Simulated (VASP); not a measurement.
La: single point with PBE

La:

```xyz
4
Lattice="2.8803 0.0000 0.0000 -1.4401 2.4944 0.0000 0.0000 0.0000 9.3257" Properties=species:S:1:pos:R:3 pbc="T T T"
La    0.0000    0.0000    0.0000
La    0.0000    0.0000    4.6629
La    0.0000    1.6629    2.3314
La    1.4401    0.8315    6.9943
```

| Quantity | Value |
| --- | --- |
| Program | VASP 6.6.1 |
| Task | single point |
| Functional | PBE |
| Potentials or basis | VASP PAW PBE potentials, release 64 (La) |
| Cutoff | 520 eV |
| k mesh | 9 × 9 × 3 |
| Occupations | fermi-dirac, width 0.08 eV |
| Spin | no spin polarisation |

```
Pressure               : 89.2 GPa
Band gap on the k mesh : zero (bands 22 and 23 overlap by 2.33 eV)
```

Stress tensor (GPa, compression positive):
```
89.23  0.00  0.00
 0.00 89.23  0.00
 0.00  0.00 89.14
```

Levels at points of the mesh, in eV from the Fermi level:
```
           k point  band 20  band 21  band 22  band 23  band 24  band 25
(0.00, 0.00, 0.00)     0.43     0.47     0.66     1.06     1.06     1.34
```

Wall time 39 s on 1 thread of Intel(R) Xeon(R) 6975P-C (Granite Rapids), on a shared host, peak memory 0.21 GiB.

Caveat: the cell stands under pressure; spin-orbit coupling is left out, which moves the levels of the heavy elements.
